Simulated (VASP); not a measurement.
# Al3Pd (Fm-3m) in VASP: notebook, part 2 of 2

VASP 6.6.1. The steps go on from the part before.

### 3 Relaxation of cell and atoms, PBE

Contents of INCAR:

```
SYSTEM = Al3Pd
ALGO = Normal
EDIFF = 1E-7
EDIFFG = -0.01
ENCUT = 500
GGA = PE
GGA_COMPAT = .FALSE.
IBRION = 2
ISIF = 3
ISMEAR = 0
LASPH = .TRUE.
LCHARG = .FALSE.
LREAL = .FALSE.
LWAVE = .FALSE.
NELM = 120
NELMIN = 4
NSW = 100
PREC = Accurate
SIGMA = 0.1
```

Contents of KPOINTS:

```
k-points
0
G
  12 12 12
  0 0 0
```

Contents of POSCAR:

```
Al3Pd
1.0
    0.0000000000      3.1607579535      3.1607579535
    3.1607579535      0.0000000000      3.1607579535
    3.1607579535      3.1607579535      0.0000000000
Al Pd
3 1
Direct
    0.2500000000      0.2500000000      0.2500000000
    0.7500000000      0.7500000000      0.7500000000
    0.5000000000      0.5000000000      0.5000000000
    0.0000000000      0.0000000000      0.0000000000
```

Potentials or basis: VASP PAW PBE potentials, release 64 (Al, Pd).

The run is started by

```
$ cat potpaw_PBE.64/Al/POTCAR potpaw_PBE.64/Pd/POTCAR > POTCAR
$ mpirun -np 1 vasp_std > vasp.out
```

OUTCAR:

```text
SYSTEM = Al3Pd
   EDIFF = 1E-7
   EDIFFG = -0.01
   ENCUT = 500
   GGA = PE
   IBRION = 2
   ISIF = 3
   ISMEAR = 0
   LASPH = .TRUE.
   LREAL = .FALSE.
   NELM = 120
   NELMIN = 4
   NSW = 100
   PREC = Accurate

 ion  position               nearest neighbor table
   1  0.250  0.250  0.250-   4 2.74   4 2.74   4 2.74   3 2.74   4 2.74   3 2.74   3 2.74   3 2.74
                             2 3.16   2 3.16   2 3.16   2 3.16   2 3.16   2 3.16
   2  0.750  0.750  0.750-   3 2.74   3 2.74   3 2.74   3 2.74   4 2.74   4 2.74   4 2.74   4 2.74
                             1 3.16   1 3.16   1 3.16   1 3.16   1 3.16   1 3.16
   3  0.500  0.500  0.500-   1 2.74   1 2.74   1 2.74   1 2.74   2 2.74   2 2.74   2 2.74   2 2.74
                             4 3.16   4 3.16   4 3.16   4 3.16   4 3.16   4 3.16
   4  0.000  0.000  0.000-   2 2.74   2 2.74   2 2.74   1 2.74   2 2.74   1 2.74   1 2.74   1 2.74
                             3 3.16   3 3.16   3 3.16   3 3.16   3 3.16   3 3.16

  LATTYP: Found a face centered cubic cell.
 ALAT       =     6.3215159070

  Lattice vectors:

 A1 = (   0.0000000000,   3.1607579535,   3.1607579535)
 A2 = (   3.1607579535,   0.0000000000,   3.1607579535)
 A3 = (   3.1607579535,   3.1607579535,   0.0000000000)

Analysis of symmetry for initial positions (statically):
=====================================================================
 Subroutine PRICEL returns:
 Original cell was already a primitive cell.

 Routine SETGRP: Setting up the symmetry group for a
 face centered cubic supercell.

 Subroutine GETGRP returns: Found 48 space group operations
 (whereof 48 operations were pure point group operations)
 out of a pool of 48 trial point group operations.

The static configuration has the point symmetry O_h .

Analysis of symmetry for dynamics (positions and initial velocities):
=====================================================================
 Subroutine PRICEL returns:
 Original cell was already a primitive cell.

 Routine SETGRP: Setting up the symmetry group for a
 face centered cubic supercell.

 Subroutine GETGRP returns: Found 48 space group operations
 (whereof 48 operations were pure point group operations)
[... 188 lines left out ...]
  free  energy   TOTEN  =       -17.3385050160 eV

  energy  without entropy=      -17.3220319288  energy(sigma->0) =      -17.33026847

--------------------------------------- Ionic step        2  -------------------------------------------

 number of electron      19.0000002 magnetization

 Free energy of the ion-electron system (eV)
  ---------------------------------------------------
  ext. energy  EPLUGINS =         0.00000000
  ---------------------------------------------------
  free energy    TOTEN  =       -17.33856350 eV

  energy without entropy =      -17.32215195  energy(sigma->0) =      -17.33035772

 E-fermi :   8.9478     XC(G=0): -10.9707

 val. band max:        8.9441029602   @ k =   0.5000   0.5000   0.0000
 cond. band min:       8.9488034720   @ k =   0.2500   0.1667   0.0833
 fundamental gap:      0.0047005118
 Fermi energy:         8.9478115536

 k-point     1 :       0.0000    0.0000    0.0000
  band No.  band energies     occupation
      1      -1.8782      2.00000
      2       4.2975      2.00000
      3       4.2975      2.00000
      4       4.2975      2.00000
      5       5.2177      2.00000
      6       5.2177      2.00000
      7       8.8569      1.80144
      8       8.8569      1.80144
      9       8.8569      1.80144
     10       9.5153      0.00000
     11      10.8405      0.00000
     12      10.8405      0.00000
     13      10.8405      0.00000
[... 354 lines left out ...]
  band No.  band energies     occupation
      1       0.7673      2.00000
      2       1.3943      2.00000
      3       3.7377      2.00000
      4       4.4139      2.00000
      5       5.2248      2.00000
      6       5.2486      2.00000
      7       5.5046      2.00000
      8       6.8971      2.00000
      9       7.7682      2.00000
     10       8.4044      2.00000
     11      10.7365      0.00000
     12      10.9135      0.00000
     13      13.0753      0.00000

 [... further k-points ...]
[... 5 lines left out ...]
  --------------------------------------------------------------------------------------
  -------------------------------------------------------------------------------------
  Total        0.0257809      0.0257809      0.0257809      0.0000000      0.0000000      0.0000000
  in kB        0.6556619      0.6556619      0.6556619      0.0000000      0.0000000      0.0000000
  external PRESSURE =       0.6556619 kB  Pullay stress =       0.0000000 kB

 VOLUME and BASIS-vectors are now :
 -----------------------------------------------------------------------------
  energy-cutoff  :      500.00
  volume of cell :       63.00
      direct lattice vectors                 reciprocal lattice vectors
     0.000000000  3.158150987  3.158150987    -0.158320486  0.158320486  0.158320486
     3.158150987  0.000000000  3.158150987     0.158320486 -0.158320486  0.158320486
     3.158150987  3.158150987 -0.000000000     0.158320486  0.158320486 -0.158320486

 POSITION                                       TOTAL-FORCE (eV/Angst)
 -----------------------------------------------------------------------------------
      1.57908      1.57908      1.57908         0.000000      0.000000      0.000000
      4.73723      4.73723      4.73723        -0.000000     -0.000000     -0.000000
      3.15815      3.15815      3.15815        -0.000000     -0.000000     -0.000000
      3.15815      3.15815      6.31630        -0.000000     -0.000000     -0.000000
 -----------------------------------------------------------------------------------
    total drift:                                0.000000      0.000000      0.000000

  FREE ENERGIE OF THE ION-ELECTRON SYSTEM (eV)
  ---------------------------------------------------
  free  energy   TOTEN  =       -17.3385634961 eV

  energy  without entropy=      -17.3221519520  energy(sigma->0) =      -17.33035772

 reached required accuracy - stopping structural energy minimisation
```

CONTCAR:

```text
Al3Pd
   1.00000000000000
     0.0000000000000000    3.1581509870192499    3.1581509870192499
     3.1581509870192499    0.0000000000000000    3.1581509870192499
     3.1581509870192499    3.1581509870192499   -0.0000000000000000
  Al              Pd
     3     1
Direct
     0.2500000000000000    0.2500000000000000    0.2500000000000000
     0.7500000000000000    0.7500000000000000    0.7500000000000000
     0.5000000000000000    0.5000000000000000    0.5000000000000000
     1.0000000000000000    1.0000000000000000    0.0000000000000000

  0.00000000E+00  0.00000000E+00  0.00000000E+00
  0.00000000E+00  0.00000000E+00  0.00000000E+00
  0.00000000E+00  0.00000000E+00  0.00000000E+00
  0.00000000E+00  0.00000000E+00  0.00000000E+00
```

Wall time 2.5 min (1 thread of Intel Xeon (Emerald Rapids), shared host); peak memory 0.25 GiB.

What came out:

```yaml
Free_energy: -17.3386 eV
Relaxed_volume: 15.75 Å³/atom
Relaxed_cell: a = 4.466 Å, b = 4.466 Å, c = 4.466 Å, α = 60.00°, β = 60.00°, γ = 60.00°
Space_group_after_relaxing_to_0.1_Å: Fm-3m (No. 225)
Energy_gained_by_relaxing: 0.0 meV/atom
Ionic_steps: 2
Pressure_after_relaxing: 0.1 GPa
Band_gap_on_the_k_mesh: zero (an odd number of electrons rules out a gap without spin polarisation)
```

Final structure:
```
CELL_PARAMETERS angstrom
0.00000 3.15815 3.15815
3.15815 0.00000 3.15815
3.15815 3.15815 0.00000
ATOMIC_POSITIONS crystal
Al 0.25000 0.25000 0.25000
Al 0.75000 0.75000 0.75000
Al 0.50000 0.50000 0.50000
Pd 0.00000 0.00000 0.00000
```

### 4 Single point, PBE

Contents of INCAR:

```
SYSTEM = Al3Pd
PREC = Accurate
ENCUT = 500
EDIFF = 1E-6
ISMEAR = 0
SIGMA = 0.1
LREAL = .False.
LASPH = .True.
NELM = 120
ALGO = Normal
ISIF = 2
LWAVE = .False.
LCHARG = .True.
GGA = PE
LELF = .True.
LVHAR = .True.
NBANDS = 18
GGA_COMPAT = .False.
```

Contents of KPOINTS:

```
Automatic mesh
0
Gamma
  12 12 12
  0 0 0
```

Contents of POSCAR:

```
Al3Pd
1.0
    0.0000000000      3.1586598335      3.1586598335
    3.1586598335      0.0000000000      3.1586598335
    3.1586598335      3.1586598335      0.0000000000
Al Pd
3 1
Direct
    0.2500000000      0.2500000000      0.2500000000
    0.7500000000      0.7500000000      0.7500000000
    0.5000000000      0.5000000000      0.5000000000
    0.0000000000      0.0000000000      0.0000000000
```

The run is started by

```
$ cat potpaw_PBE.64/Al/POTCAR potpaw_PBE.64/Pd/POTCAR > POTCAR
$ mpirun -np 1 vasp_std > vasp.out
```

It took 60 s on 1 thread of Intel Xeon 8481C, shared host; peak memory 0.25 GiB.

Results (log left out):

```
Free energy            : -17.3386 eV
Pressure               : 0.0 GPa
Band gap on the k mesh : zero (an odd number of electrons rules out a gap without spin polarisation)
```

Levels at points of the mesh, in eV from the Fermi level:
```
           k point  band 7  band 8  band 9  band 10  band 11  band 12  band 13  band 14
(0.00, 0.00, 0.00)   -0.09   -0.09   -0.09     0.57     1.89     1.89     1.89     2.69
(0.50, 0.00, 0.00)   -3.50   -0.72   -0.51    -0.51     0.66     0.66     2.81     6.09
(0.50, 0.50, 0.00)   -3.61   -3.40   -3.27    -0.91     0.00     6.10     6.10     6.59
```

### 5 Overview

```tsv
task	cell	k mesh	gap on the mesh (eV)	pressure (GPa)
single point	a = 4.470 Å, angles 60.0°, 4 atoms	4 × 4 × 4	none	0.3
relaxation of cell and atoms	relaxed from a = 4.470 Å, angles 60.0°, 4 atoms	12 × 12 × 12	none	0.1
single point	a = 4.467 Å, angles 60.0°, 4 atoms	12 × 12 × 12	none	0.0
```

Alike in all rows: level PBE; potentials or basis VASP PAW PBE potentials, release 64 (Al, Pd); no spin polarisation; cutoff (eV) 500; smearing gaussian 0.1 eV.

Caveats: some runs use coarse meshes.

Absolute energies hang on the potentials; compare differences alone.

The gap in the log of VASP goes by the Fermi energy; the results here count the filled bands.